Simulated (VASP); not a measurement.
# MgTlF3 (Amm2) in VASP: single point with LDA

Aim: the single point of MgTlF3 with LDA.

Everything below comes from runs of VASP 6.6.1. Logs are shortened: lines on timing, memory, paths and dates and some standing lists are left out, and cuts for length are marked.

## (1) The cell of the first run

The structure is orthorhombic, space group Amm2 (No. 38). The conventional cell has a = 4.077 Å, b = 5.767 Å, c = 5.763 Å, α = 90.00°, β = 90.00°, γ = 90.00°. Mg (site symmetry mm2) has 6 F at 2.03 to 2.04 Å within 2.7 Å. Within 3.8 Å of Tl (site symmetry mm2) lie 12 F at 2.88 Å and 8 Mg at 3.52 to 3.54 Å. F (site symmetry mm2) has 2 Mg at 2.04 Å within 2.7 Å. Within 2.7 Å of F (site symmetry m) lie 2 Mg at 2.03 to 2.04 Å.

## (2) Single point, LDA

INCAR reads:

```
SYSTEM = MgTlF3
PREC = Accurate
ENCUT = 600
EDIFF = 1E-6
ISMEAR = 0
SIGMA = 0.05
LREAL = .FALSE.
LASPH = .TRUE.
NELM = 120
ALGO = Normal
ISIF = 2
LWAVE = .FALSE.
LCHARG = .FALSE.
NBANDS = 26
GGA_COMPAT = .FALSE.
```

KPOINTS reads:

```
Automatic mesh
0
G
  6 6 6
  0 0 0
```

POSCAR reads:

```
MgTlF3
1.0
    4.0770448788      0.0000000000      0.0000000000
    0.0000000000      2.8833051627      2.8815432066
    0.0000000000     -2.8833051627      2.8815432066
Mg Tl F
1 1 3
Direct
    0.0000000000      0.4992220600      0.4992220600
    0.5000000000      0.9977499800      0.9977499800
    0.5000000000      0.4974076800      0.4974076800
    0.0000000000      0.9982649700      0.4973646300
    0.0000000000      0.4973646300      0.9982649700
```

Potentials or basis: VASP PAW LDA potentials, release 64 (Mg, Tl_d, F).

Started as:

```sh
> cat potpaw_LDA.64/Mg/POTCAR potpaw_LDA.64/Tl_d/POTCAR potpaw_LDA.64/F/POTCAR > POTCAR
> mpirun -np 1 vasp_std > vasp.out
```

OUTCAR:

```text
SYSTEM = MgTlF3
   PREC = Accurate
   ENCUT = 600
   EDIFF = 1E-6
   ISMEAR = 0
   LREAL = .FALSE.
   LASPH = .TRUE.
   NELM = 120
   ISIF = 2

 ion  position               nearest neighbor table
   1  0.000  0.499  0.499-   4 2.03   5 2.03   3 2.04   3 2.04   4 2.04   5 2.04   2 3.52   2 3.52
                             2 3.53   2 3.53   2 3.53   2 3.53   2 3.54   2 3.54
   2  0.500  0.998  0.998-   3 2.88   4 2.88   5 2.88   4 2.88   5 2.88   3 2.88   3 2.88   3 2.88
                             5 2.88   4 2.88   4 2.88   5 2.88   1 3.52   1 3.52   1 3.53   1 3.53
   3  0.500  0.497  0.497-   1 2.04   1 2.04   2 2.88   2 2.88   2 2.88   2 2.88
   4  0.000  0.998  0.497-   1 2.03   1 2.04   2 2.88   2 2.88   2 2.88   2 2.88
   5  0.000  0.497  0.998-   1 2.03   1 2.04   2 2.88   2 2.88   2 2.88   2 2.88

  LATTYP: Found a base centered orthorhombic cell.
 ALAT       =     5.7630864132
 B/A-ratio  =     1.0006114627
 C/A-ratio  =     0.7074412193

  Lattice vectors:

 A1 = (   0.0000000000,   2.8833051627,   2.8815432066)
 A2 = (   0.0000000000,  -2.8833051627,   2.8815432066)
 A3 = (   4.0770448788,   0.0000000000,   0.0000000000)

Analysis of symmetry for initial positions (statically):
=====================================================================
 Subroutine PRICEL returns:
 Original cell was already a primitive cell.

 Routine SETGRP: Setting up the symmetry group for a
 base centered orthorhombic supercell.

 Subroutine GETGRP returns: Found  4 space group operations
 (whereof  4 operations were pure point group operations)
 out of a pool of  8 trial point group operations.

The static configuration has the point symmetry C_2v.

Analysis of symmetry for dynamics (positions and initial velocities):
=====================================================================
 Subroutine PRICEL returns:
 Original cell was already a primitive cell.

 Routine SETGRP: Setting up the symmetry group for a
 base centered orthorhombic supercell.

 Subroutine GETGRP returns: Found  4 space group operations
 (whereof  4 operations were pure point group operations)
 out of a pool of  8 trial point group operations.

The dynamic configuration has the point symmetry C_2v.

 Subroutine INISYM returns: Found  4 space group operations
 (whereof  4 operations are pure point group operations),
 and found     1 'primitive' translations

----------------------------------------------------------------------------------------

                                     Primitive cell

  volume of cell :      67.7472

  direct lattice vectors                    reciprocal lattice vectors
     4.077044879  0.000000000  0.000000000     0.245275691  0.000000000  0.000000000
     0.000000000  2.883305163  2.881543207     0.000000000  0.173412099  0.173518134
     0.000000000 -2.883305163  2.881543207     0.000000000 -0.173412099  0.173518134

  length of vectors
     4.077044879  4.076363565  4.076363565     0.245275691  0.245316732  0.245316732

  position of ions in fractional coordinates (direct lattice)
     0.000000000  0.499222060  0.499222060
     0.500000000  0.997749980  0.997749980
     0.500000000  0.497407680  0.497407680
     0.000000000  0.998264970  0.497364630
     0.000000000  0.497364630  0.998264970

  ion indices of the primitive-cell ions
   primitive index   ion index
                 1           1
                 2           2
                 3           3
                 4           4
                 5           5

----------------------------------------------------------------------------------------

 KPOINTS: Automatic mesh

Automatic generation of k-mesh.
 Grid dimensions read from file:
 generate k-points for:    6    6    6

 Generating k-lattice:

  Cartesian coordinates                     Fractional coordinates (reciprocal lattice)
     0.040879282  0.000000000  0.000000000     0.166666667  0.000000000  0.000000000
     0.000000000  0.028902016  0.028919689     0.000000000  0.166666667  0.000000000
     0.000000000 -0.028902016  0.028919689     0.000000000  0.000000000  0.166666667

  Length of vectors
     0.040879282  0.040886122  0.040886122

  Shift w.r.t. Gamma in fractional coordinates (k-lattice)
     0.000000000  0.000000000  0.000000000

 Subroutine IBZKPT returns following result:
 ===========================================

 Found     52 irreducible k-points:

 Following reciprocal coordinates:
            Coordinates               Weight
  0.000000  0.000000  0.000000      1.000000
  0.166667  0.000000  0.000000      2.000000
  0.333333  0.000000  0.000000      2.000000
  0.500000  0.000000  0.000000      1.000000
  0.000000  0.166667  0.000000      4.000000
  0.166667  0.166667  0.000000      8.000000
[... 16 lines left out ...]
  0.333333  0.333333  0.166667      8.000000
  0.500000  0.333333  0.166667      4.000000
 [... further k-points ...]
   k-points           NKPTS =     52   k-points in BZ     NKDIM =     52   number of bands    NBANDS=     26
   number of dos      NEDOS =    301   number of ions     NIONS =      5
   total plane-waves  NPLWV =  46656
   dimension x,y,z NGX =    36 NGY =   36 NGZ =   36
   dimension x,y,z NGXF=    72 NGYF=   72 NGZF=   72
   ions per type =               1   1   3
   NGX,Y,Z   is equivalent  to a cutoff of  14.68, 14.68, 14.68 a.u.
   NGXF,Y,Z  is equivalent  to a cutoff of  29.36, 29.36, 29.36 a.u.
 SYSTEM =  MgTlF3
   PREC   = accura    normal or accurate (medium, high low for compatibility)
   ISTART =      0    job   : 0-new  1-cont  2-samecut
   ICHARG =      2    charge: 1-file 2-atom 10-const
   ISPIN  =      1    spin polarized calculation?
   LNONCOLLINEAR =      F non collinear calculations
   LSORBIT =      F    spin-orbit coupling
   LASPH  =      T    aspherical Exc in radial PAW
   ENCUT  =  600.0 eV  44.10 Ry    6.64 a.u.   8.14  8.14  8.14*2*pi/ulx,y,z
   NELM   =    120;   NELMIN=  2; NELMDL= -5     # of ELM steps
   EDIFF  = 0.1E-05   stopping-criterion for ELM
   LREAL  =      F    real-space projection
   EDIFFG = 0.1E-04   stopping-criterion for IOM
   NSW    =      0    number of steps for IOM
   IBRION =     -1    ionic relax: 0-MD 1-quasi-New 2-CG
   NFREE  =      0    steps in history (QN), initial steepest desc. (CG)
   ISIF   =      2    stress and relaxation
   ISYM   =      2    0-nonsym 1-usesym 2-fastsym
   POTIM  = 0.5000    time-step for ionic-motion
   TEBEG  =    0.0;   TEEND  =   0.0 temperature during run
   PSTRESS=    0.0 pullay stress
   NELECT =      36.0000    total number of electrons
   NUPDOWN=      -1.0000    fix difference up-down
   EMIN   =  10.00;   EMAX   =-10.00  energy-range for DOS
   EFERMI =   0.00;   METHOD = LEGACY
   ISMEAR =     0;   SIGMA  =   0.05  broadening in eV -4-tet -1-fermi 0-gaus
   EFERMI_NEDOS =   21; number of points for ismear=-14 and -15
   IALGO  =     38    algorithm
   IMIX   =      4    mixing-type and parameters
     AMIX     =   0.40;   BMIX     =  1.00
     AMIX_MAG =   1.60;   BMIX_MAG =  1.00
  volume/ion in A,a.u.               =      13.55        91.44
  Fermi-wavevector in a.u.,A,eV,Ry     =   1.326005  2.505787 23.922988  1.758290
  Thomas-Fermi vector in A             =   2.455424
   LORBIT       =      0    0 simple, 1 ext, 2 COOP (PROOUT), +10 PAW based schemes
   GGA     = CA    functional components
   LHFCALC =     F    Hartree Fock is set to
   AEXX    =    0.0000 exact exchange contribution
   IVDW    =     0    specifies the selected vdW correction
   LEPSILON=     F    determine dielectric tensor
   LRPA    =     F    only Hartree local field effects (RPA)
 non-spin polarized calculation
 Gauss-broadening in eV      SIGMA  =   0.05
  energy-cutoff  :      600.00
  volume of cell :       67.75
 maximum number of plane-waves:      2301
 NGX is ok and might be reduce to    36
   NGX = 17   NGY = 17   NGZ = 17

 number of electron      35.9999984 magnetization

 Free energy of the ion-electron system (eV)
  ---------------------------------------------------
  ext. energy  EPLUGINS =         0.00000000
  ---------------------------------------------------
  free energy    TOTEN  =       -26.18551165 eV

  energy without entropy =      -26.18551165  energy(sigma->0) =      -26.18551165

 E-fermi :   2.0636     XC(G=0): -10.7887

 val. band max:        1.7706113510   @ k =   0.5000   0.5000   0.0000
 cond. band min:       5.7470982229   @ k =   0.0000   0.5000   0.0000
 fundamental gap:      3.9764868720
 Fermi energy:         2.0635766690

 k-point     1 :       0.0000    0.0000    0.0000
  band No.  band energies     occupation
      1     -19.7283      2.00000
      2     -19.0431      2.00000
      3     -19.0427      2.00000
      4      -6.7119      2.00000
      5      -6.7118      2.00000
      6      -6.6197      2.00000
[... 18 lines left out ...]
     25      15.6170      0.00000
     26      15.6187      0.00000

 k-point     2 :       0.1667    0.0000    0.0000
  band No.  band energies     occupation
      1     -19.6840      2.00000
      2     -19.0768      2.00000
      3     -19.0402      2.00000
      4      -6.7348      2.00000
      5      -6.6828      2.00000
      6      -6.6539      2.00000
[... 18 lines left out ...]
     25      15.5681      0.00000
     26      15.5749      0.00000

 k-point     3 :       0.3333    0.0000    0.0000
  band No.  band energies     occupation
      1     -19.5726      2.00000
      2     -19.1681      2.00000
      3     -19.0347      2.00000
      4      -6.7803      2.00000
      5      -6.7195      2.00000
      6      -6.7193      2.00000
[... 18 lines left out ...]
     25      15.5161      0.00000
     26      15.6688      0.00000

 k-point     4 :       0.5000    0.0000    0.0000
  band No.  band energies     occupation
      1     -19.4879      2.00000
      2     -19.2428      2.00000
      3     -19.0319      2.00000
      4      -6.8029      2.00000
      5      -6.7511      2.00000
      6      -6.7509      2.00000
[... 18 lines left out ...]
     25      15.4862      0.00000
     26      15.4963      0.00000

 k-point     5 :       0.0000    0.1667    0.0000
  band No.  band energies     occupation
      1     -19.6840      2.00000
      2     -19.0772      2.00000
      3     -19.0399      2.00000
      4      -6.7348      2.00000
      5      -6.6829      2.00000
      6      -6.6538      2.00000
[... 18 lines left out ...]
     25      15.5701      0.00000
     26      15.5751      0.00000

 k-point     6 :       0.1667    0.1667    0.0000
  band No.  band energies     occupation
      1     -19.6418      2.00000
      2     -19.0888      2.00000
      3     -19.0575      2.00000
      4      -6.7361      2.00000
      5      -6.6785      2.00000
      6      -6.6667      2.00000
[... 427 lines left out ...]
 k-point    21 :       0.0000    0.3333    0.1667
  band No.  band energies     occupation
      1     -19.5352      2.00000
      2     -19.1673      2.00000
      3     -19.0596      2.00000
      4      -6.7670      2.00000
      5      -6.7153      2.00000
      6      -6.7061      2.00000
[... 18 lines left out ...]
     25      15.3931      0.00000
     26      16.0362      0.00000

 k-point    22 :       0.1667    0.3333    0.1667
  band No.  band energies     occupation
      1     -19.5011      2.00000
      2     -19.1660      2.00000
      3     -19.0816      2.00000
      4      -6.7463      2.00000
      5      -6.7171      2.00000
      6      -6.6844      2.00000
[... 18 lines left out ...]
     25      15.3612      0.00000
     26      15.5364      0.00000

 k-point    23 :       0.3333    0.3333    0.1667
  band No.  band energies     occupation
      1     -19.4142      2.00000
      2     -19.1772      2.00000
      3     -19.1307      2.00000
      4      -6.7244      2.00000
      5      -6.7070      2.00000
      6      -6.7002      2.00000
[... 18 lines left out ...]
     25      15.0937      0.00000
     26      16.4820      0.00000

 k-point    24 :       0.5000    0.3333    0.1667
  band No.  band energies     occupation
      1     -19.3413      2.00000
      2     -19.2253      2.00000
      3     -19.1422      2.00000
      4      -6.7139      2.00000
      5      -6.7135      2.00000
      6      -6.6910      2.00000
[... 18 lines left out ...]
     25      14.8580      0.00000
     26      16.7753      0.00000

 [... further k-points ...]

------------------------ aborting loop because EDIFF is reached ----------------------------------------

  FORCE on cell =-STRESS in cart. coord.  units (eV):
  Direction    XX          YY          ZZ          XY          YZ          ZX
  --------------------------------------------------------------------------------------
  -------------------------------------------------------------------------------------
  Total       -2.2673419     -2.2737640     -2.2518032      0.0000000      0.0000000      0.0000000
  in kB      -53.6211805    -53.7730583    -53.2536982      0.0000000      0.0000000      0.0000000
  external PRESSURE =     -53.5493123 kB  Pullay stress =       0.0000000 kB

 VOLUME and BASIS-vectors are now :
 -----------------------------------------------------------------------------
  energy-cutoff  :      600.00
  volume of cell :       67.75
      direct lattice vectors                 reciprocal lattice vectors
     4.077044879  0.000000000  0.000000000     0.245275691  0.000000000  0.000000000
     0.000000000  2.883305163  2.881543207     0.000000000  0.173412099  0.173518134
     0.000000000 -2.883305163  2.881543207     0.000000000 -0.173412099  0.173518134

 POSITION                                       TOTAL-FORCE (eV/Angst)
 -----------------------------------------------------------------------------------
      0.00000      0.00000      2.87706         0.000000      0.000000     -0.045951
      2.03852      0.00000      5.75012         0.000000      0.000000      0.013167
      2.03852      0.00000      2.86660         0.000000      0.000000      0.014055
      0.00000      1.44425      4.30972         0.000000     -0.005183      0.009365
      0.00000     -1.44425      4.30972         0.000000      0.005183      0.009365
 -----------------------------------------------------------------------------------
    total drift:                                0.000000     -0.000003     -0.001419

  FREE ENERGIE OF THE ION-ELECTRON SYSTEM (eV)
  ---------------------------------------------------
  free  energy   TOTEN  =       -26.1855116545 eV

  energy  without entropy=      -26.1855116545  energy(sigma->0) =      -26.18551165
```

It took 92 s on 1 thread of Intel Xeon 8481C, shared host; peak memory 0.25 GiB.

What came out:

- Free energy: -26.1855 eV
- Pressure: -5.4 GPa
- Largest force: 0.046 eV/Å
- Band gap on the k mesh: 3.98 eV (least direct gap 3.99 eV)

Forces on the atoms (eV/Å):
```
Mg   0.000  0.000 -0.046
Tl   0.000  0.000  0.013
F    0.000  0.000  0.014
F    0.000 -0.005  0.009
F    0.000  0.005  0.009
```

Levels at points of the mesh, in eV from the valence-band top:
```
           k point  band 15  band 16  band 17  band 18  band 19  band 20  band 21  band 22
(0.00, 0.00, 0.00)    -2.49    -2.37    -2.37    -2.37     8.13     8.62     8.63     8.63
(0.50, 0.00, 0.00)    -2.47    -2.26    -2.26    -0.02     3.98     8.01     8.01    10.49
(0.00, 0.50, 0.00)    -2.47    -2.26    -2.26    -0.02     3.98     8.01     8.01    10.49
(0.50, 0.50, 0.00)    -2.61    -2.61    -1.85     0.00     5.48     5.48     7.71     9.89
(0.00, 0.50, 0.50)    -2.61    -2.61    -1.85     0.00     5.48     5.48     7.71     9.89
(0.50, 0.50, 0.50)    -1.89    -1.89    -1.89    -1.77     6.97     6.97     6.97    10.18
```

Caveat: the cell stands under tension; spin-orbit coupling is left out, which moves the levels of the heavy elements.
